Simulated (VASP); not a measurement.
As4Se: single point with PBE

Crystal: As4Se.

```
As Se
1.0
     7.15145    0.00000    0.00000
     0.00000    7.15145    0.00000
     0.00000    0.00000    4.43399
As Se
8 2
Direct
  0.65147 0.84853 0.33976
  0.84853 0.34853 0.33976
  0.15147 0.34853 0.66024
  0.84853 0.65147 0.66024
  0.65147 0.15147 0.66024
  0.34853 0.84853 0.66024
  0.34853 0.15147 0.33976
  0.15147 0.65147 0.33976
  0.50000 0.50000 0.00000
  0.00000 0.00000 0.00000
```

The cell was generated, and may not be a known phase.

* Program: VASP 6.6.1
* Task: single point
* Functional: PBE
* Potentials or basis: VASP PAW PBE potentials, release 64 (As, Se)
* Cutoff: 500 eV
* k mesh: 3 × 3 × 3
* Occupations: gaussian, width 0.2 eV
* Spin: no spin polarisation

```
Pressure               : 0.2 GPa
Largest force          : 0.028 eV/Å
Band gap on the k mesh : zero (bands 26 and 27 overlap by 0.45 eV)
```

Forces in eV/Å, atoms in the order of the input:
```
As   0.008 -0.008 -0.026
As  -0.008 -0.008 -0.026
As   0.008 -0.008  0.026
As  -0.008  0.008  0.026
As   0.008  0.008  0.026
As  -0.008 -0.008  0.026
As  -0.008  0.008 -0.026
As   0.008  0.008 -0.026
Se   0.000  0.000  0.000
Se   0.000  0.000  0.000
```

Stress tensor (GPa, compression positive):
```
0.28 0.00 0.00
0.00 0.28 0.00
0.00 0.00 0.02
```

Levels at points of the mesh, in eV from the Fermi level:
| k point | band 22 | band 23 | band 24 | band 25 | band 26 | band 27 | band 28 | band 29 | band 30 | band 31 |
| --- | --- | --- | --- | --- | --- | --- | --- | --- | --- | --- |
| (0.00, 0.00, 0.00) | -1.48 | -1.23 | -1.01 | -0.85 | -0.85 | -0.34 | -0.34 | 1.07 | 2.07 | 2.08 |

Wall time 77 s on 1 thread of Intel Xeon 8481C (shared host), peak memory 0.3 GiB.

Caveat: the k points lie up to 0.47 Å⁻¹ apart.
